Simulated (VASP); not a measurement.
A run of VASP 6.6.1:

The input INCAR:

```
  ALGO = Normal
  DIPOL = 0.5 0.5 0.366
  EDIFF = 1E-6
  ENCUT = 520
  GGA = PE
  GGA_COMPAT = F
  IDIPOL = 3
  ISIF = 2
  ISMEAR = 0
  IVDW = 12
  LASPH = T
  LCHARG = F
  LDIPOL = T
  LREAL = F
  LWAVE = F
  NBANDS = 26
  NELM = 120
  NELMDL = -8
  PREC = Accurate
  SIGMA = 0.05
```

Contents of KPOINTS:

```
k-points
0
Gamma
  9 9 1
```

Contents of POSCAR:

```
GaN
1.0
    3.2065728721      0.0000000000      0.0000000000
   -1.6032864360      2.7769735663      0.0000000000
    0.0000000000      0.0000000000     17.5000000000
Ga N
2 2
Direct
    0.3333333333      0.6666666667      0.2571428571
    0.3333333333      0.8333333333      0.4745098449
    0.6666666667      0.3333333333      0.2565093246
    0.6666666667      0.5000000000      0.4751752417
```

Potentials or basis: VASP PAW PBE potentials, release 64 (Ga_d, N).

Command:

```bash
$ cat potpaw_PBE.64/Ga_d/POTCAR potpaw_PBE.64/N/POTCAR > POTCAR
$ mpirun -np 1 vasp_std > vasp.out
```

Hardware: 1 thread of Intel Xeon 8259CL (shared host).

Task: Estimate the wall time of this run.

Result: It took 7.6 min on 1 thread of Intel Xeon 8259CL (shared host), peak memory 0.34 GiB. Counts: scf iterations 25, k points 41.
